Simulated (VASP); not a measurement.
# CsGd2 (Fm-3m) in VASP: single point with PBE

Aim: the single point of CsGd2 with PBE.

All numbers are computed with VASP 6.6.1; they aren't measurements. Logs are shortened: lines on timing, memory, paths and dates and some standing lists are left out, and cuts for length are marked.

### Step 1. The cell of the first run

Symmetry: Fm-3m, No. 225, cubic system. The conventional cell has a = 7.985 Å, b = 7.985 Å, c = 7.985 Å, α = 90.00°, β = 90.00°, γ = 90.00°. Within 4.5 Å of Cs (site symmetry m-3m) lie 8 Gd at 3.46 Å. Within 4.5 Å of Gd (site symmetry -43m) lie 4 Cs at 3.46 Å and 6 Gd at 3.99 Å.

### Step 2. Single point, PBE, collinear spin, ferromagnetic start

INCAR

```
SYSTEM = CsGd2
ALGO = Normal
EDIFF = 1E-7
ENCUT = 520
GGA = PE
ISIF = 2
ISMEAR = 0
ISPIN = 2
LASPH = .TRUE.
LCHARG = .FALSE.
LMAXMIX = 6
LORBIT = 11
LREAL = .FALSE.
LWAVE = .FALSE.
MAGMOM = 0 7 7
NBANDS = 34
NELM = 150
PREC = Accurate
SIGMA = 0.1
```

KPOINTS

```
k-points
0
G
  4 4 4
  0 0 0
```

POSCAR

```
CsGd2
1.0
    0.0000000000      3.9926546581      3.9926546581
    3.9926546581      0.0000000000      3.9926546581
    3.9926546581      3.9926546581      0.0000000000
Cs Gd
1 2
Direct
    0.5000000000      0.5000000000      0.5000000000
    0.2500000000      0.2500000000      0.2500000000
    0.7500000000      0.7500000000      0.7500000000
```

Potentials or basis: VASP PAW PBE potentials, release 64 (Cs_sv, Gd).

The run is started by

```bash
$ cat potpaw_PBE.64/Cs_sv/POTCAR potpaw_PBE.64/Gd/POTCAR > POTCAR
$ mpirun -np 1 vasp_std > vasp.out
```

OUTCAR:

```text
SYSTEM = CsGd2
   EDIFF = 1E-7
   ENCUT = 520
   GGA = PE
   ISIF = 2
   ISMEAR = 0
   ISPIN = 2
   LASPH = .TRUE.
   LORBIT = 11
   LREAL = .FALSE.
   NELM = 150
   PREC = Accurate

 ion  position               nearest neighbor table
   1  0.500  0.500  0.500-
   2  0.250  0.250  0.250-
   3  0.750  0.750  0.750-

  LATTYP: Found a face centered cubic cell.
 ALAT       =     7.9853093162

  Lattice vectors:

 A1 = (   0.0000000000,   3.9926546581,   3.9926546581)
 A2 = (   3.9926546581,   0.0000000000,   3.9926546581)
 A3 = (   3.9926546581,   3.9926546581,   0.0000000000)

Analysis of symmetry for initial positions (statically):
=====================================================================
 Subroutine PRICEL returns:
 Original cell was already a primitive cell.

 Routine SETGRP: Setting up the symmetry group for a
 face centered cubic supercell.

 Subroutine GETGRP returns: Found 48 space group operations
 (whereof 48 operations were pure point group operations)
 out of a pool of 48 trial point group operations.

The static configuration has the point symmetry O_h .

Analysis of symmetry for dynamics (positions and initial velocities):
=====================================================================
 Subroutine PRICEL returns:
 Original cell was already a primitive cell.

 Routine SETGRP: Setting up the symmetry group for a
 face centered cubic supercell.

 Subroutine GETGRP returns: Found 48 space group operations
 (whereof 48 operations were pure point group operations)
 out of a pool of 48 trial point group operations.

The dynamic configuration has the point symmetry O_h .

Analysis of structural, dynamic, and magnetic symmetry:
=====================================================================
 Subroutine PRICEL returns:
 Original cell was already a primitive cell.

 Routine SETGRP: Setting up the symmetry group for a
 face centered cubic supercell.

 Subroutine GETGRP returns: Found 48 space group operations
 (whereof 48 operations were pure point group operations)
 out of a pool of 48 trial point group operations.

The overall configuration has the point symmetry O_h .

 Subroutine INISYM returns: Found 48 space group operations
 (whereof 48 operations are pure point group operations),
 and found     1 'primitive' translations

----------------------------------------------------------------------------------------

                                     Primitive cell

  volume of cell :     127.2961

  direct lattice vectors                    reciprocal lattice vectors
     0.000000000  3.992654658  3.992654658    -0.125229964  0.125229964  0.125229964
     3.992654658  0.000000000  3.992654658     0.125229964 -0.125229964  0.125229964
     3.992654658  3.992654658  0.000000000     0.125229964  0.125229964 -0.125229964

  length of vectors
     5.646466367  5.646466367  5.646466367     0.216904661  0.216904661  0.216904661

  position of ions in fractional coordinates (direct lattice)
     0.500000000  0.500000000  0.500000000
     0.250000000  0.250000000  0.250000000
     0.750000000  0.750000000  0.750000000

  ion indices of the primitive-cell ions
   primitive index   ion index
                 1           1
                 2           2
                 3           3

----------------------------------------------------------------------------------------

 KPOINTS: k-points

Automatic generation of k-mesh.
 Grid dimensions read from file:
 generate k-points for:    4    4    4

 Generating k-lattice:

  Cartesian coordinates                     Fractional coordinates (reciprocal lattice)
    -0.031307491  0.031307491  0.031307491     0.250000000  0.000000000  0.000000000
     0.031307491 -0.031307491  0.031307491     0.000000000  0.250000000  0.000000000
     0.031307491  0.031307491 -0.031307491     0.000000000  0.000000000  0.250000000

  Length of vectors
     0.054226165  0.054226165  0.054226165

  Shift w.r.t. Gamma in fractional coordinates (k-lattice)
     0.000000000  0.000000000  0.000000000

 Subroutine IBZKPT returns following result:
 ===========================================

 Found      8 irreducible k-points:

 Following reciprocal coordinates:
            Coordinates               Weight
  0.000000  0.000000  0.000000      1.000000
  0.250000  0.000000  0.000000      8.000000
  0.500000  0.000000  0.000000      4.000000
  0.250000  0.250000  0.000000      6.000000
  0.500000  0.250000  0.000000     24.000000
 -0.250000  0.250000  0.000000     12.000000
  0.500000  0.500000  0.000000      3.000000
 -0.250000  0.500000  0.250000      6.000000
   k-points           NKPTS =      8   k-points in BZ     NKDIM =      8   number of bands    NBANDS=     34
   number of dos      NEDOS =    301   number of ions     NIONS =      3
   total plane-waves  NPLWV =  74088
   dimension x,y,z NGX =    42 NGY =   42 NGZ =   42
   dimension x,y,z NGXF=    84 NGYF=   84 NGZF=   84
   ions per type =               1   2
   NGX,Y,Z   is equivalent  to a cutoff of  12.37, 12.37, 12.37 a.u.
   NGXF,Y,Z  is equivalent  to a cutoff of  24.73, 24.73, 24.73 a.u.
 SYSTEM =  CsGd2
   PREC   = accura    normal or accurate (medium, high low for compatibility)
   ISTART =      0    job   : 0-new  1-cont  2-samecut
   ICHARG =      2    charge: 1-file 2-atom 10-const
   ISPIN  =      2    spin polarized calculation?
   LNONCOLLINEAR =      F non collinear calculations
   LSORBIT =      F    spin-orbit coupling
   LASPH  =      T    aspherical Exc in radial PAW
   ENCUT  =  520.0 eV  38.22 Ry    6.18 a.u.  10.50 10.50 10.50*2*pi/ulx,y,z
   NELM   =    150;   NELMIN=  2; NELMDL= -5     # of ELM steps
   EDIFF  = 0.1E-06   stopping-criterion for ELM
   LREAL  =      F    real-space projection
   EDIFFG = 0.1E-05   stopping-criterion for IOM
   NSW    =      0    number of steps for IOM
   IBRION =     -1    ionic relax: 0-MD 1-quasi-New 2-CG
   NFREE  =      0    steps in history (QN), initial steepest desc. (CG)
   ISIF   =      2    stress and relaxation
   ISYM   =      2    0-nonsym 1-usesym 2-fastsym
   POTIM  = 0.5000    time-step for ionic-motion
   TEBEG  =    0.0;   TEEND  =   0.0 temperature during run
   PSTRESS=    0.0 pullay stress
   NELECT =      45.0000    total number of electrons
   NUPDOWN=      -1.0000    fix difference up-down
   EMIN   =  10.00;   EMAX   =-10.00  energy-range for DOS
   EFERMI =   0.00;   METHOD = LEGACY
   ISMEAR =     0;   SIGMA  =   0.10  broadening in eV -4-tet -1-fermi 0-gaus
   EFERMI_NEDOS =   21; number of points for ismear=-14 and -15
   IALGO  =     38    algorithm
   IMIX   =      4    mixing-type and parameters
     AMIX     =   0.40;   BMIX     =  1.00
     AMIX_MAG =   1.60;   BMIX_MAG =  1.00
  volume/ion in A,a.u.               =      42.43       286.35
  Fermi-wavevector in a.u.,A,eV,Ry     =   1.157552  2.187456 18.230815  1.339927
  Thomas-Fermi vector in A             =   2.294163
   LORBIT       =     11    0 simple, 1 ext, 2 COOP (PROOUT), +10 PAW based schemes
   GGA     = PE    functional components
   LHFCALC =     F    Hartree Fock is set to
   AEXX    =    0.0000 exact exchange contribution
   IVDW    =     0    specifies the selected vdW correction
   LEPSILON=     F    determine dielectric tensor
   LRPA    =     F    only Hartree local field effects (RPA)
 spin polarized calculation
 Gauss-broadening in eV      SIGMA  =   0.10
  energy-cutoff  :      520.00
  volume of cell :      127.30
 maximum number of plane-waves:      3479
 NGX is ok and might be reduce to    42
   NGX = 21   NGY = 21   NGZ = 21

 number of electron      44.9999998 magnetization      14.6474811

 Free energy of the ion-electron system (eV)
  ---------------------------------------------------
  ext. energy  EPLUGINS =         0.00000000
  ---------------------------------------------------
  free energy    TOTEN  =       -20.71215994 eV

  energy without entropy =      -20.68254769  energy(sigma->0) =      -20.69735381

 E-fermi :   2.3762     XC(G=0):  -8.7965

 val. band max:        2.2946881816   @ k =   0.2500   0.2500   0.0000
 cond. band min:       2.3804652316   @ k =  -0.2500   0.2500   0.0000
 fundamental gap:      0.0857770500
 Fermi energy:         2.3761678515

 spin component 1

 k-point     1 :       0.0000    0.0000    0.0000
  band No.  band energies     occupation
      1     -43.3476      1.00000
      2     -43.3317      1.00000
      3     -20.8259      1.00000
      4     -20.8259      1.00000
      5     -20.8259      1.00000
      6     -20.7179      1.00000
[... 26 lines left out ...]
     33       3.7425      0.00000
     34       3.7425      0.00000
[... 227 lines left out ...]
      3     -21.0978      1.00000
      4     -20.8532      1.00000
      5     -20.7754      1.00000
      6     -20.7754      1.00000
[... 26 lines left out ...]
     33       3.4709      0.00000
     34       3.5345      0.00000
 Fermi energy:         2.3761678515

 spin component 2

 k-point     1 :       0.0000    0.0000    0.0000
  band No.  band energies     occupation
      1     -40.1927      1.00000
      2     -40.1719      1.00000
      3     -20.5998      1.00000
      4     -18.5699      1.00000
      5     -18.5699      1.00000
      6     -18.5699      1.00000
[... 26 lines left out ...]
     33       4.3305      0.00000
     34       4.3305      0.00000
[... 228 lines left out ...]
      4     -18.6103      1.00000
      5     -18.5096      1.00000
      6     -18.5096      1.00000
[... 26 lines left out ...]
     33       4.0762      0.00000
     34       4.1792      0.00000

------------------------ aborting loop because EDIFF is reached ----------------------------------------

  FORCE on cell =-STRESS in cart. coord.  units (eV):
  Direction    XX          YY          ZZ          XY          YZ          ZX
  --------------------------------------------------------------------------------------
  -------------------------------------------------------------------------------------
  Total        0.1899069      0.1899069      0.1899069      0.0000000     -0.0000000      0.0000000
  in kB        2.3902104      2.3902104      2.3902104      0.0000000     -0.0000000      0.0000000
  external PRESSURE =       2.3902104 kB  Pullay stress =       0.0000000 kB

 VOLUME and BASIS-vectors are now :
 -----------------------------------------------------------------------------
  energy-cutoff  :      520.00
  volume of cell :      127.30
      direct lattice vectors                 reciprocal lattice vectors
     0.000000000  3.992654658  3.992654658    -0.125229964  0.125229964  0.125229964
     3.992654658  0.000000000  3.992654658     0.125229964 -0.125229964  0.125229964
     3.992654658  3.992654658  0.000000000     0.125229964  0.125229964 -0.125229964

 POSITION                                       TOTAL-FORCE (eV/Angst)
 -----------------------------------------------------------------------------------
      3.99265      3.99265      3.99265        -0.000000      0.000000     -0.000000
      1.99633      1.99633      1.99633         0.000000     -0.000000     -0.000000
      5.98898      5.98898      5.98898        -0.000000     -0.000000      0.000000
 -----------------------------------------------------------------------------------
    total drift:                               -0.000000     -0.000000     -0.000000

  FREE ENERGIE OF THE ION-ELECTRON SYSTEM (eV)
  ---------------------------------------------------
  free  energy   TOTEN  =       -20.7121599414 eV

  energy  without entropy=      -20.6825476874  energy(sigma->0) =      -20.69735381

 total charge

# of ion       s       p       d       f       tot
--------------------------------------------------
    1        1.841   4.539   0.247   0.000   6.627
    2        2.080   5.546   0.486   7.092  15.204
    3        2.080   5.546   0.486   7.092  15.204
--------------------------------------------------
tot          6.001  15.631   1.218  14.185  37.035

 magnetization (x)

# of ion       s       p       d       f       tot
--------------------------------------------------
    1        0.000  -0.005   0.013   0.000   0.009
    2        0.010  -0.073   0.176   6.707   6.821
    3        0.010  -0.073   0.176   6.707   6.821
--------------------------------------------------
tot          0.020  -0.150   0.366  13.415  13.650
```

Wall time 3 min (1 thread of AMD EPYC 9R45 (Zen 5), shared host); peak memory 0.32 GiB.

What came out:

```
Free energy                                           : -20.7122 eV
Pressure                                              : 0.2 GPa
Net moment                                            : 14.65 μB per cell
Site moments                                          : Cs +0.01; Gd +6.82 μB
Valence electrons inside the program's atomic spheres : Cs 6.63; Gd 15.20
```

Levels at points of the mesh, in eV from the Fermi level:
Spin up:
```tsv
k point	band 27	band 28	band 29	band 30	band 31	band 32	band 33	band 34
(0.00, 0.00, 0.00)	-3.35	-1.13	-1.13	0.82	0.82	0.82	1.37	1.37
(0.50, 0.00, 0.00)	-1.48	-0.80	-0.27	-0.27	0.58	0.58	0.75	0.76
(0.50, 0.50, 0.00)	-1.51	-1.22	-0.81	-0.34	0.61	0.84	0.84	1.50
```
Spin down:
| k point | band 12 | band 13 | band 14 | band 15 | band 16 | band 17 | band 18 | band 19 |
| --- | --- | --- | --- | --- | --- | --- | --- | --- |
| (0.00, 0.00, 0.00) | -10.04 | -2.88 | -0.38 | -0.38 | 0.23 | 0.23 | 0.23 | 0.23 |
| (0.50, 0.00, 0.00) | -10.00 | -0.99 | -0.44 | 0.01 | 0.01 | 0.24 | 0.25 | 0.25 |
| (0.50, 0.50, 0.00) | -9.96 | -0.88 | -0.85 | -0.21 | 0.10 | 0.22 | 0.22 | 0.23 |

Caveat: spin-orbit coupling is left out, which moves the levels of the heavy elements; without U or exact exchange the f levels are misplaced, which can close gaps and shift moments and volumes.
